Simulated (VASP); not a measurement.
# Na (Fm-3m) in VASP: further runs, part 2 of 2

VASP 6.6.1. The steps go on from the part before.

### Step 4. Relaxation of cell and atoms, PBEsol

This run uses another cell than the first one, of 39.15 Å³/atom.

The input, INCAR:

```
SYSTEM = Na
PREC = Accurate
ENCUT = 600
EDIFF = 1E-6
ISMEAR = 1
SIGMA = 0.05
LREAL = .False.
LASPH = .True.
NELM = 100
ALGO = Normal
ISIF = 3
LWAVE = .False.
LCHARG = .False.
GGA = PS
IBRION = 2
NSW = 80
EDIFFG = -0.01
```

The input, KPOINTS:

```
Automatic mesh
0
Gamma
  5 5 5
  0 0 0
```

The input, POSCAR:

```
Na
1.0
    5.3900000000      0.0000000000      0.0000000000
    0.0000000000      5.3900000000      0.0000000000
    0.0000000000      0.0000000000      5.3900000000
Na
4
Direct
    0.0000000000      0.0000000000      0.0000000000
    0.0000000000      0.5000000000      0.5000000000
    0.5000000000      0.0000000000      0.5000000000
    0.5000000000      0.5000000000      0.0000000000
```

Potentials or basis: VASP PAW PBE potentials, release 64 (Na_pv).

Launch:

```bash
$ cat potpaw_PBE.64/Na_pv/POTCAR > POTCAR
$ mpirun -np 1 vasp_std > vasp.out
```

OUTCAR:

```text
SYSTEM = Na
   PREC = Accurate
   ENCUT = 600
   EDIFF = 1E-6
   ISMEAR = 1
   LREAL = .False.
   LASPH = .True.
   NELM = 100
   ISIF = 3
   GGA = PS
   IBRION = 2
   NSW = 80
   EDIFFG = -0.01

 ion  position               nearest neighbor table
   1  0.000  0.000  0.000-
   2  0.000  0.500  0.500-
   3  0.500  0.000  0.500-
   4  0.500  0.500  0.000-

  LATTYP: Found a simple cubic cell.
 ALAT       =     5.3900000000

  Lattice vectors:

 A1 = (   5.3900000000,   0.0000000000,   0.0000000000)
 A2 = (   0.0000000000,   5.3900000000,   0.0000000000)
 A3 = (   0.0000000000,   0.0000000000,   5.3900000000)

Analysis of symmetry for initial positions (statically):
=====================================================================
 Subroutine PRICEL returns following result:

  LATTYP: Found a face centered cubic cell.
 ALAT       =     5.3900000000

  Lattice vectors:

 A1 = (   2.6950000000,  -2.6950000000,   0.0000000000)
 A2 = (   2.6950000000,   0.0000000000,   2.6950000000)
 A3 = (   0.0000000000,  -2.6950000000,   2.6950000000)

   4 primitive cells build up your supercell.

 Routine SETGRP: Setting up the symmetry group for a
 simple cubic supercell.

 Subroutine GETGRP returns: Found 48 space group operations
 (whereof 48 operations were pure point group operations)
 out of a pool of 48 trial point group operations.

The static configuration has the point symmetry O_h .

Analysis of symmetry for dynamics (positions and initial velocities):
=====================================================================
 Subroutine PRICEL returns following result:

  LATTYP: Found a face centered cubic cell.
 ALAT       =     5.3900000000

  Lattice vectors:

 A1 = (   2.6950000000,  -2.6950000000,   0.0000000000)
 A2 = (   2.6950000000,   0.0000000000,   2.6950000000)
 A3 = (   0.0000000000,  -2.6950000000,   2.6950000000)

   4 primitive cells build up your supercell.

 Routine SETGRP: Setting up the symmetry group for a
 simple cubic supercell.

 Subroutine GETGRP returns: Found 48 space group operations
 (whereof 48 operations were pure point group operations)
 out of a pool of 48 trial point group operations.

The dynamic configuration has the point symmetry O_h .

 Subroutine INISYM returns: Found 48 space group operations
 (whereof 48 operations are pure point group operations),
 and found     4 'primitive' translations

----------------------------------------------------------------------------------------

                                     Primitive cell

  volume of cell :      39.1477

  direct lattice vectors                    reciprocal lattice vectors
     2.695000000 -2.695000000  0.000000000     0.185528757 -0.185528757 -0.185528757
     2.695000000  0.000000000  2.695000000     0.185528757  0.185528757  0.185528757
     0.000000000 -2.695000000  2.695000000    -0.185528757 -0.185528757  0.185528757

  length of vectors
     3.811305551  3.811305551  3.811305551     0.321345233  0.321345233  0.321345233

  position of ions in fractional coordinates (direct lattice)
     0.000000000  0.000000000  0.000000000
[... 32 lines left out ...]
            Coordinates               Weight
  0.000000  0.000000  0.000000      1.000000
  0.200000  0.000000  0.000000      6.000000
  0.400000  0.000000  0.000000      6.000000
  0.200000  0.200000  0.000000     12.000000
  0.400000  0.200000  0.000000     24.000000
  0.400000  0.400000  0.000000     12.000000
  0.200000  0.200000  0.200000      8.000000
  0.400000  0.200000  0.200000     24.000000
  0.400000  0.400000  0.200000     24.000000
  0.400000  0.400000  0.400000      8.000000
   k-points           NKPTS =     10   k-points in BZ     NKDIM =     10   number of bands    NBANDS=     18
   number of dos      NEDOS =    301   number of ions     NIONS =      4
   total plane-waves  NPLWV = 110592
   dimension x,y,z NGX =    48 NGY =   48 NGZ =   48
   dimension x,y,z NGXF=    96 NGYF=   96 NGZF=   96
   ions per type =               4
   NGX,Y,Z   is equivalent  to a cutoff of  14.80, 14.80, 14.80 a.u.
   NGXF,Y,Z  is equivalent  to a cutoff of  29.61, 29.61, 29.61 a.u.
 SYSTEM =  Na
   PREC   = accura    normal or accurate (medium, high low for compatibility)
   ISTART =      0    job   : 0-new  1-cont  2-samecut
   ICHARG =      2    charge: 1-file 2-atom 10-const
   ISPIN  =      1    spin polarized calculation?
   LNONCOLLINEAR =      F non collinear calculations
   LSORBIT =      F    spin-orbit coupling
   LASPH  =      T    aspherical Exc in radial PAW
   ENCUT  =  600.0 eV  44.10 Ry    6.64 a.u.  10.77 10.77 10.77*2*pi/ulx,y,z
   NELM   =    100;   NELMIN=  2; NELMDL= -5     # of ELM steps
   EDIFF  = 0.1E-05   stopping-criterion for ELM
   LREAL  =      F    real-space projection
   EDIFFG = -.1E-01   stopping-criterion for IOM
   NSW    =     80    number of steps for IOM
   IBRION =      2    ionic relax: 0-MD 1-quasi-New 2-CG
   NFREE  =      1    steps in history (QN), initial steepest desc. (CG)
   ISIF   =      3    stress and relaxation
   ISYM   =      2    0-nonsym 1-usesym 2-fastsym
   POTIM  = 0.5000    time-step for ionic-motion
   TEBEG  =    0.0;   TEEND  =   0.0 temperature during run
   PSTRESS=    0.0 pullay stress
   NELECT =      28.0000    total number of electrons
   NUPDOWN=      -1.0000    fix difference up-down
   EMIN   =  10.00;   EMAX   =-10.00  energy-range for DOS
   EFERMI =   0.00;   METHOD = LEGACY
   ISMEAR =     1;   SIGMA  =   0.05  broadening in eV -4-tet -1-fermi 0-gaus
   EFERMI_NEDOS =   21; number of points for ismear=-14 and -15
   IALGO  =     38    algorithm
   IMIX   =      4    mixing-type and parameters
     AMIX     =   0.40;   BMIX     =  1.00
     AMIX_MAG =   1.60;   BMIX_MAG =  1.00
  volume/ion in A,a.u.               =      39.15       264.18
  Fermi-wavevector in a.u.,A,eV,Ry     =   0.922300  1.742894 11.573616  0.850637
  Thomas-Fermi vector in A             =   2.047811
   LORBIT       =      0    0 simple, 1 ext, 2 COOP (PROOUT), +10 PAW based schemes
   GGA     = PS    functional components
   LHFCALC =     F    Hartree Fock is set to
   AEXX    =    0.0000 exact exchange contribution
   IVDW    =     0    specifies the selected vdW correction
   LEPSILON=     F    determine dielectric tensor
   LRPA    =     F    only Hartree local field effects (RPA)
 conjugate gradient relaxation of ions
 non-spin polarized calculation
 Methfessel and Paxton  Order N= 1 SIGMA  =   0.05
  energy-cutoff  :      600.00
  volume of cell :      156.59
 maximum number of plane-waves:      5244
 NGX is ok and might be reduce to    48

--------------------------------------- Ionic step        1  -------------------------------------------

 number of electron      28.0000014 magnetization

 Free energy of the ion-electron system (eV)
  ---------------------------------------------------
  ext. energy  EPLUGINS =         0.00000000
  ---------------------------------------------------
  free energy    TOTEN  =        -5.62216285 eV

  energy without entropy =       -5.62263673  energy(sigma->0) =       -5.62232081

------------------------ aborting loop because EDIFF is reached ----------------------------------------

  FORCE on cell =-STRESS in cart. coord.  units (eV):
  Direction    XX          YY          ZZ          XY          YZ          ZX
  --------------------------------------------------------------------------------------
  -------------------------------------------------------------------------------------
  Total       -0.5274882     -0.5274882     -0.5274882      0.0000000      0.0000000      0.0000000
  in kB       -5.3970574     -5.3970574     -5.3970574      0.0000000      0.0000000      0.0000000
  external PRESSURE =      -5.3970574 kB  Pullay stress =       0.0000000 kB
[... 25 lines left out ...]
--------------------------------------- Ionic step        2  -------------------------------------------

 number of electron      27.9999984 magnetization

 E-fermi :  -0.0093     XC(G=0):  -6.4083

 val. band max:       -0.0472646293   @ k =   0.4000   0.4000   0.2000
 cond. band min:       0.3626787300   @ k =   0.2000   0.0000   0.0000
 fundamental gap:      0.4099433593
 Fermi energy:        -0.0092522819

 k-point     1 :       0.0000    0.0000    0.0000
  band No.  band energies     occupation
      1     -24.6326      2.00000
      2     -24.6326      2.00000
      3     -24.6326      2.00000
      4     -24.6148      2.00000
      5     -24.6148      2.00000
      6     -24.6148      2.00000
[... 274 lines left out ...]
--------------------------------------- Ionic step        4  -------------------------------------------

 number of electron      27.9999988 magnetization

 Free energy of the ion-electron system (eV)
  ---------------------------------------------------
  ext. energy  EPLUGINS =         0.00000000
  ---------------------------------------------------
  free energy    TOTEN  =        -5.64415254 eV

  energy without entropy =       -5.64462642  energy(sigma->0) =       -5.64431050

 E-fermi :   0.1637     XC(G=0):  -6.5788

 val. band max:        0.1256872847   @ k =   0.4000   0.4000   0.2000
 cond. band min:       0.5529687239   @ k =   0.2000   0.0000   0.0000
 fundamental gap:      0.4272814392
 Fermi energy:         0.1636996321

 k-point     1 :       0.0000    0.0000    0.0000
  band No.  band energies     occupation
      1     -24.4064      2.00000
      2     -24.4064      2.00000
      3     -24.4064      2.00000
      4     -24.3838      2.00000
      5     -24.3838      2.00000
      6     -24.3838      2.00000
[... 230 lines left out ...]
  FREE ENERGIE OF THE ION-ELECTRON SYSTEM (eV)
  ---------------------------------------------------
  free  energy   TOTEN  =        -5.6441525396 eV

  energy  without entropy=       -5.6446264241  energy(sigma->0) =       -5.64431050

 reached required accuracy - stopping structural energy minimisation
```

Wall time 33 s (1 thread of Intel Xeon 6975P-C (Granite Rapids), shared host); peak memory 0.31 GiB.

Results:

```
Free energy                           : -5.6442 eV
Relaxed volume                        : 36.00 Å³/atom
Relaxed cell                          : a = 5.241 Å, b = 5.241 Å, c = 5.241 Å, α = 90.00°, β = 90.00°, γ = 90.00°
Space group after relaxing (to 0.1 Å) : Fm-3m (No. 225)
Energy gained by relaxing             : 5.5 meV/atom
Ionic steps                           : 4
Pressure after relaxing               : 0.0 GPa
Band gap on the k mesh                : zero (bands 14 and 15 overlap by 2.27 eV)
```

Step by step:
| step | energy change (eV) | largest force (eV/Å) | pressure (GPa) | volume (Å³) |
| --- | --- | --- | --- | --- |
| 1 | 0.0000 | 0.0000 | -0.54 | 156.59 |
| 2 | -0.0090 | 0.0000 | -0.43 | 153.62 |
| 3 | -0.0214 | 0.0000 | -0.11 | 146.36 |
| 4 | -0.0220 | 0.0000 | 0.02 | 144.00 |

Final structure:
```yaml
crystal:
  lattice:
    - [5.24146, 0.00000, 0.00000]
    - [0.00000, 5.24146, 0.00000]
    - [0.00000, 0.00000, 5.24146]
  atoms:
    - { symbol: Na, position: [0.00000, 0.00000, 0.00000] }
    - { symbol: Na, position: [0.00000, 0.50000, 0.50000] }
    - { symbol: Na, position: [0.50000, 0.00000, 0.50000] }
    - { symbol: Na, position: [0.50000, 0.50000, 0.00000] }
```

Levels at points of the mesh, in eV from the Fermi level:
| k point | band 11 | band 12 | band 13 | band 14 | band 15 | band 16 |
| --- | --- | --- | --- | --- | --- | --- |
| (0.00, 0.00, 0.00) | -24.53 | -24.53 | -3.12 | 2.02 | 2.02 | 2.02 |

Caveat: the PAW data sets were made with another functional, which shifts forces and pressure a little.

### Step 5. Overview

| task | cell | cutoff (eV) | gap on the mesh (eV) | pressure (GPa) |
| --- | --- | --- | --- | --- |
| single point | a = 5.251 Å, 4 atoms | 520 | none | 0.0 |
| relaxation of cell and atoms | relaxed from a = 5.251 Å, 4 atoms | 600 | none | 0.0 |
| relaxation of cell and atoms | relaxed from a = 5.390 Å, 4 atoms | 600 | none | 0.0 |

Alike in all rows: level PBEsol; potentials or basis VASP PAW PBE potentials, release 64 (Na_pv); no spin polarisation; k mesh 5 × 5 × 5; smearing methfessel-paxton 0.05 eV.

Caveats: the PAW data sets were made with another functional, which shifts forces and pressure a little; the relaxation stopped at its first step, so nothing moved (at least some runs).

Total energies depend on the potentials used, so only differences within one code and one set of settings carry meaning.

The gap in the log of VASP goes by the Fermi energy; the results here count the filled bands.